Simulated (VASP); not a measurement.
## TiW14 (a cell with a defect): single point with PBE+D3(BJ)

The system is TiW14 (a cell with a defect).

```xyz
15
Lattice="6.3200 0.0000 0.0000 0.0000 6.3200 0.0000 0.0000 0.0000 6.3200" Properties=species:S:1:pos:R:3 pbc="T T T"
Ti    0.0613   -0.0430   -0.0419
W     3.1667    0.0035    0.0044
W     0.0148    3.1716    0.0045
W     0.0148    0.0035    3.1726
W     1.5859    1.5829    1.5839
W     3.1350    3.2033   -0.0171
W     3.1350   -0.0180    3.2043
W     4.7395    1.5988    1.5998
W     0.0363    3.2033    3.2042
W     1.6014    4.7369    1.6137
W     1.6014    1.6127    4.7378
W     3.1676    3.1707    3.1717
W     4.7554    4.7524    1.5838
W     4.7554    1.5829    4.7534
W     4.7256    4.7369    4.7379
```

```json
{
 "Program": "VASP 6.6.1",
 "Task": "single point",
 "Functional": "PBE",
 "Dispersion": "D3(BJ)",
 "Potentials or basis": "VASP PAW PBE potentials, release 64 (Ti_sv, W_sv)",
 "Cutoff": "520 eV",
 "k mesh": "3 × 3 × 3",
 "Occupations": "fermi-dirac, width 0.1 eV",
 "Spin": "no spin polarisation"
}
```

* Pressure: -6.3 GPa
* Largest force: 0.015 eV/Å
* Band gap on the k mesh: zero (bands 104 and 105 overlap by 0.92 eV)
* Dispersion energy per atom: -0.651 eV

Forces in eV/Å, atoms in the order of the input:
```
Ti   0.001 -0.001 -0.002
W   -0.008 -0.006 -0.007
W    0.006  0.008 -0.007
W    0.006 -0.006  0.008
W   -0.007 -0.007 -0.007
W   -0.001  0.001 -0.004
W   -0.002 -0.004  0.003
W    0.004 -0.004 -0.004
W    0.004  0.002  0.003
W   -0.008  0.008 -0.008
W   -0.008 -0.009  0.008
W   -0.009  0.009  0.008
W    0.007  0.007 -0.007
W    0.007 -0.007  0.007
W    0.009  0.008  0.008
```

Stress tensor (GPa, compression positive):
```
-6.32  0.37  0.37
 0.37 -6.32 -0.37
 0.37 -0.37 -6.32
```

Levels at points of the mesh, in eV from the Fermi level:
```csv
k point,band 100,band 101,band 102,band 103,band 104,band 105,band 106,band 107,band 108,band 109
"(0.00, 0.00, 0.00)",-0.02,-0.02,-0.02,0.29,0.29,0.35,1.12,1.12,1.17,1.19
```

Wall time 10 min on 1 thread of Intel(R) Xeon(R) Processor (Emerald Rapids), with other jobs on the host, peak memory 0.44 GiB.

Caveat: spin-orbit coupling is left out, which moves the levels of the heavy elements.
